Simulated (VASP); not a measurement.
# Y (Fd-3m) in VASP: relaxation of cell and atoms with PBE

Aim: the relaxation of cell and atoms of Y with PBE.

Everything below comes from runs of VASP 6.6.1. Logs are shortened: lines on timing, memory, paths and dates and some standing lists are left out, and cuts for length are marked.

## Step 1: The cell of the first run

Symmetry: Fd-3m, No. 227, cubic system. Conventional cell: a = 7.089 Å, b = 7.089 Å, c = 7.089 Å, α = 90.00°, β = 90.00°, γ = 90.00°. Y (site symmetry -43m) has 4 Y at 3.07 Å within 4.0 Å.

This isn't the form of Y at room conditions, which is hcp.

## Step 2: Relaxation of cell and atoms, PBE

The input, INCAR:

```
SYSTEM = Y
PREC = Accurate
ENCUT = 600
EDIFF = 1E-7
ISMEAR = -1
SIGMA = 0.1
LREAL = .False.
LASPH = .True.
NELM = 60
ALGO = Normal
ISIF = 3
LWAVE = .False.
LCHARG = .False.
GGA = PE
IBRION = 2
NSW = 80
EDIFFG = -0.02
```

The input, KPOINTS:

```
Automatic mesh
0
Gamma
  11 11 11
  0 0 0
```

The input, POSCAR:

```
Y
1.0
    0.0000000000      3.5444053244      3.5444053244
    3.5444053244      0.0000000000      3.5444053244
    3.5444053244      3.5444053244      0.0000000000
Y
2
Direct
    1.0000000000      1.0000000000      1.0000000000
    0.2500000000      0.2500000000      0.2500000000
```

Potentials or basis: VASP PAW PBE potentials, release 64 (Y_sv).

Command:

```console
> cat potpaw_PBE.64/Y_sv/POTCAR > POTCAR
> mpirun -np 1 vasp_std > vasp.out
```

OUTCAR:

```text
SYSTEM = Y
   PREC = Accurate
   ENCUT = 600
   EDIFF = 1E-7
   ISMEAR = -1
   LREAL = .False.
   LASPH = .True.
   NELM = 60
   ISIF = 3
   GGA = PE
   IBRION = 2
   NSW = 80
   EDIFFG = -0.02

 ion  position               nearest neighbor table
   1  0.000  0.000  0.000-   2 3.07   2 3.07   2 3.07   2 3.07
   2  0.250  0.250  0.250-   1 3.07   1 3.07   1 3.07   1 3.07

  LATTYP: Found a face centered cubic cell.
 ALAT       =     7.0888106488

  Lattice vectors:

 A1 = (   0.0000000000,   3.5444053244,   3.5444053244)
 A2 = (   3.5444053244,   0.0000000000,   3.5444053244)
 A3 = (   3.5444053244,   3.5444053244,   0.0000000000)

Analysis of symmetry for initial positions (statically):
=====================================================================
 Subroutine PRICEL returns:
 Original cell was already a primitive cell.

 Routine SETGRP: Setting up the symmetry group for a
 face centered cubic supercell.

 Subroutine GETGRP returns: Found 48 space group operations
 (whereof 24 operations were pure point group operations)
 out of a pool of 48 trial point group operations.

The static configuration has the point symmetry T_d .
 The point group associated with its full space group is O_h .

Analysis of symmetry for dynamics (positions and initial velocities):
=====================================================================
 Subroutine PRICEL returns:
 Original cell was already a primitive cell.

 Routine SETGRP: Setting up the symmetry group for a
 face centered cubic supercell.

 Subroutine GETGRP returns: Found 48 space group operations
 (whereof 24 operations were pure point group operations)
 out of a pool of 48 trial point group operations.

The dynamic configuration has the point symmetry T_d .
 The point group associated with its full space group is O_h .

 Subroutine INISYM returns: Found 48 space group operations
 (whereof 24 operations are pure point group operations),
 and found     1 'primitive' translations

----------------------------------------------------------------------------------------

                                     Primitive cell

  volume of cell :      89.0554

  direct lattice vectors                    reciprocal lattice vectors
     0.000000000  3.544405324  3.544405324    -0.141067388  0.141067388  0.141067388
     3.544405324  0.000000000  3.544405324     0.141067388 -0.141067388  0.141067388
     3.544405324  3.544405324  0.000000000     0.141067388  0.141067388 -0.141067388

  length of vectors
     5.012546080  5.012546080  5.012546080     0.244335883  0.244335883  0.244335883

  position of ions in fractional coordinates (direct lattice)
     0.000000000  0.000000000  0.000000000
     0.250000000  0.250000000  0.250000000

  ion indices of the primitive-cell ions
   primitive index   ion index
                 1           1
                 2           2

----------------------------------------------------------------------------------------

 KPOINTS: Automatic mesh

Automatic generation of k-mesh.
 Grid dimensions read from file:
 generate k-points for:   11   11   11

 Generating k-lattice:

  Cartesian coordinates                     Fractional coordinates (reciprocal lattice)
    -0.012824308  0.012824308  0.012824308     0.090909091  0.000000000  0.000000000
     0.012824308 -0.012824308  0.012824308     0.000000000  0.090909091  0.000000000
     0.012824308  0.012824308 -0.012824308     0.000000000  0.000000000  0.090909091

  Length of vectors
     0.022212353  0.022212353  0.022212353

  Shift w.r.t. Gamma in fractional coordinates (k-lattice)
     0.000000000  0.000000000  0.000000000

 Subroutine IBZKPT returns following result:
 ===========================================

 Found     56 irreducible k-points:

 Following reciprocal coordinates:
            Coordinates               Weight
  0.000000  0.000000  0.000000      1.000000
  0.090909  0.000000  0.000000      8.000000
  0.181818  0.000000  0.000000      8.000000
  0.272727  0.000000  0.000000      8.000000
  0.363636  0.000000  0.000000      8.000000
  0.454545  0.000000  0.000000      8.000000
[... 16 lines left out ...]
 -0.272727  0.181818  0.000000     24.000000
 -0.181818  0.181818  0.000000     12.000000
 [... further k-points ...]
   k-points           NKPTS =     56   k-points in BZ     NKDIM =     56   number of bands    NBANDS=     15
   number of dos      NEDOS =    301   number of ions     NIONS =      2
   total plane-waves  NPLWV =  64000
   dimension x,y,z NGX =    40 NGY =   40 NGZ =   40
   dimension x,y,z NGXF=    80 NGYF=   80 NGZF=   80
   ions per type =               2
   NGX,Y,Z   is equivalent  to a cutoff of  13.27, 13.27, 13.27 a.u.
   NGXF,Y,Z  is equivalent  to a cutoff of  26.53, 26.53, 26.53 a.u.
 SYSTEM =  Y
   PREC   = accura    normal or accurate (medium, high low for compatibility)
   ISTART =      0    job   : 0-new  1-cont  2-samecut
   ICHARG =      2    charge: 1-file 2-atom 10-const
   ISPIN  =      1    spin polarized calculation?
   LNONCOLLINEAR =      F non collinear calculations
   LSORBIT =      F    spin-orbit coupling
   LASPH  =      T    aspherical Exc in radial PAW
   ENCUT  =  600.0 eV  44.10 Ry    6.64 a.u.  10.01 10.01 10.01*2*pi/ulx,y,z
   NELM   =     60;   NELMIN=  2; NELMDL= -5     # of ELM steps
   EDIFF  = 0.1E-06   stopping-criterion for ELM
   LREAL  =      F    real-space projection
   EDIFFG = -.2E-01   stopping-criterion for IOM
   NSW    =     80    number of steps for IOM
   IBRION =      2    ionic relax: 0-MD 1-quasi-New 2-CG
   NFREE  =      1    steps in history (QN), initial steepest desc. (CG)
   ISIF   =      3    stress and relaxation
   ISYM   =      2    0-nonsym 1-usesym 2-fastsym
   POTIM  = 0.5000    time-step for ionic-motion
   TEBEG  =    0.0;   TEEND  =   0.0 temperature during run
   PSTRESS=    0.0 pullay stress
   NELECT =      22.0000    total number of electrons
   NUPDOWN=      -1.0000    fix difference up-down
   EMIN   =  10.00;   EMAX   =-10.00  energy-range for DOS
   EFERMI =   0.00;   METHOD = LEGACY
   ISMEAR =    -1;   SIGMA  =   0.10  broadening in eV -4-tet -1-fermi 0-gaus
   EFERMI_NEDOS =   21; number of points for ismear=-14 and -15
   IALGO  =     38    algorithm
   IMIX   =      4    mixing-type and parameters
     AMIX     =   0.40;   BMIX     =  1.00
     AMIX_MAG =   1.60;   BMIX_MAG =  1.00
  volume/ion in A,a.u.               =      44.53       300.49
  Fermi-wavevector in a.u.,A,eV,Ry     =   1.027217  1.941159 14.356534  1.055175
  Thomas-Fermi vector in A             =   2.161151
   LORBIT       =      0    0 simple, 1 ext, 2 COOP (PROOUT), +10 PAW based schemes
   GGA     = PE    functional components
   LHFCALC =     F    Hartree Fock is set to
   AEXX    =    0.0000 exact exchange contribution
   IVDW    =     0    specifies the selected vdW correction
   LEPSILON=     F    determine dielectric tensor
   LRPA    =     F    only Hartree local field effects (RPA)
 conjugate gradient relaxation of ions
 non-spin polarized calculation
  energy-cutoff  :      600.00
  volume of cell :       89.06
 maximum number of plane-waves:      2993
   NGX = 21   NGY = 21   NGZ = 21

 number of electron      21.9999999 magnetization

 Free energy of the ion-electron system (eV)
  ---------------------------------------------------
  ext. energy  EPLUGINS =         0.00000000
  ---------------------------------------------------
  free energy    TOTEN  =        -8.97845886 eV

  energy without entropy =       -8.82751835  energy(sigma->0) =       -8.90298860

 E-fermi :   1.2854     XC(G=0):  -8.1116

 val. band max:        1.2838616961   @ k =   0.3636   0.2727   0.0000
 cond. band min:       1.3035587578   @ k =  -0.3636   0.4545   0.1818
 fundamental gap:      0.0196970617
 Fermi energy:         1.2854323786

 k-point     1 :       0.0000    0.0000    0.0000
  band No.  band energies     occupation
      1     -42.0406      2.00000
      2     -41.7839      2.00000
      3     -22.2223      2.00000
      4     -22.2223      2.00000
      5     -22.2223      2.00000
      6     -21.6558      2.00000
      7     -21.6558      2.00000
      8     -21.6558      2.00000
      9      -2.3438      2.00000
     10       1.2711      1.07150
     11       1.2711      1.07150
     12       1.7245      0.02448
     13       1.7245      0.02448
     14       1.7245      0.02448
     15       3.2437      0.00000

 k-point     2 :       0.0909    0.0000    0.0000
  band No.  band energies     occupation
      1     -42.0368      2.00000
      2     -41.7879      2.00000
      3     -22.2280      2.00000
      4     -22.2280      2.00000
      5     -22.2218      2.00000
      6     -21.6572      2.00000
      7     -21.6499      2.00000
      8     -21.6499      2.00000
      9      -2.2492      2.00000
     10       1.2049      1.38224
     11       1.2049      1.38224
     12       1.7105      0.02812
     13       1.8389      0.00787
     14       1.8389      0.00787
     15       3.0416      0.00000

 k-point     3 :       0.1818    0.0000    0.0000
  band No.  band energies     occupation
      1     -42.0259      2.00000
      2     -41.7991      2.00000
      3     -22.2425      2.00000
      4     -22.2425      2.00000
      5     -22.2207      2.00000
      6     -21.6606      2.00000
      7     -21.6346      2.00000
      8     -21.6346      2.00000
      9      -1.9743      2.00000
     10       1.1237      1.66895
     11       1.1237      1.66895
     12       1.6847      0.03622
     13       2.0176      0.00132
     14       2.0176      0.00132
     15       2.5366      0.00001

 k-point     4 :       0.2727    0.0000    0.0000
  band No.  band energies     occupation
      1     -42.0097      2.00000
      2     -41.8157      2.00000
      3     -22.2604      2.00000
      4     -22.2604      2.00000
      5     -22.2195      2.00000
      6     -21.6646      2.00000
      7     -21.6156      2.00000
      8     -21.6156      2.00000
      9      -1.5482      2.00000
     10       1.1084      1.70911
     11       1.1084      1.70911
     12       1.6816      0.03734
     13       1.9067      0.00400
     14       2.0625      0.00084
     15       2.0625      0.00084
[... 307 lines left out ...]
 k-point    22 :      -0.3636    0.1818    0.0000
  band No.  band energies     occupation
      1     -41.9697      2.00000
      2     -41.8563      2.00000
      3     -22.3380      2.00000
      4     -22.2939      2.00000
      5     -22.1373      2.00000
      6     -21.7482      2.00000
      7     -21.5800      2.00000
      8     -21.5399      2.00000
      9      -0.4151      2.00000
     10       0.6937      1.99463
     11       1.0917      1.74813
     12       1.1288      1.65449
     13       1.6923      0.03362
     14       2.2712      0.00010
     15       2.3490      0.00005

 k-point    23 :      -0.2727    0.1818    0.0000
  band No.  band energies     occupation
      1     -41.9858      2.00000
      2     -41.8399      2.00000
      3     -22.3250      2.00000
      4     -22.2775      2.00000
      5     -22.1571      2.00000
      6     -21.7274      2.00000
      7     -21.5974      2.00000
      8     -21.5526      2.00000
      9      -0.9203      2.00000
     10       0.9797      1.91021
     11       1.0485      1.82889
     12       1.2109      1.35640
     13       1.7562      0.01789
     14       2.3448      0.00005
     15       2.4408      0.00002

 k-point    24 :      -0.1818    0.1818    0.0000
  band No.  band energies     occupation
      1     -42.0035      2.00000
      2     -41.8219      2.00000
      3     -22.3007      2.00000
      4     -22.2596      2.00000
      5     -22.1817      2.00000
      6     -21.7017      2.00000
      7     -21.6163      2.00000
      8     -21.5763      2.00000
      9      -1.4002      2.00000
     10       0.9241      1.94751
     11       1.1578      1.56367
     12       1.5363      0.15051
     13       1.8302      0.00858
     14       2.3204      0.00006
     15       2.4137      0.00003

 [... further k-points ...]
[... 5 lines left out ...]
  --------------------------------------------------------------------------------------
  -------------------------------------------------------------------------------------
  Total        0.0321541      0.0321541      0.0321541      0.0000000      0.0000000     -0.0000000
  in kB        0.5784788      0.5784788      0.5784788      0.0000000      0.0000000     -0.0000000
  external PRESSURE =       0.5784788 kB  Pullay stress =       0.0000000 kB

 VOLUME and BASIS-vectors are now :
 -----------------------------------------------------------------------------
  energy-cutoff  :      600.00
  volume of cell :       89.06
      direct lattice vectors                 reciprocal lattice vectors
     0.000000000  3.544405324  3.544405324    -0.141067388  0.141067388  0.141067388
     3.544405324  0.000000000  3.544405324     0.141067388 -0.141067388  0.141067388
     3.544405324  3.544405324  0.000000000     0.141067388  0.141067388 -0.141067388

 POSITION                                       TOTAL-FORCE (eV/Angst)
 -----------------------------------------------------------------------------------
      0.00000      0.00000      0.00000         0.000000      0.000000      0.000000
      1.77220      1.77220      1.77220        -0.000000     -0.000000     -0.000000
 -----------------------------------------------------------------------------------
    total drift:                               -0.000000      0.000000      0.000000

  FREE ENERGIE OF THE ION-ELECTRON SYSTEM (eV)
  ---------------------------------------------------
  free  energy   TOTEN  =        -8.9784588591 eV

  energy  without entropy=       -8.8275183473  energy(sigma->0) =       -8.90298860

 reached required accuracy - stopping structural energy minimisation
```

It took 93 s on 1 thread of Intel Xeon 8259CL, shared host; peak memory 0.3 GiB.

What came out:

- Free energy: -8.9785 eV
- Pressure after relaxing: 0.1 GPa
- Band gap on the k mesh: zero (bands 11 and 12 overlap by 0.56 eV)

Final structure:
```cif
data_structure
_symmetry_space_group_name_H-M 'P 1'
_symmetry_Int_Tables_number 1
_cell_length_a 5.0125
_cell_length_b 5.0125
_cell_length_c 5.0125
_cell_angle_alpha 60.000
_cell_angle_beta 60.000
_cell_angle_gamma 60.000
_cell_volume 89.06
loop_
_atom_site_label
_atom_site_type_symbol
_atom_site_fract_x
_atom_site_fract_y
_atom_site_fract_z
_atom_site_occupancy
Y1 Y 0.00000 0.00000 0.00000 1
Y2 Y 0.25000 0.25000 0.25000 1
```

Caveat: the relaxation stopped at its first step, so nothing moved.
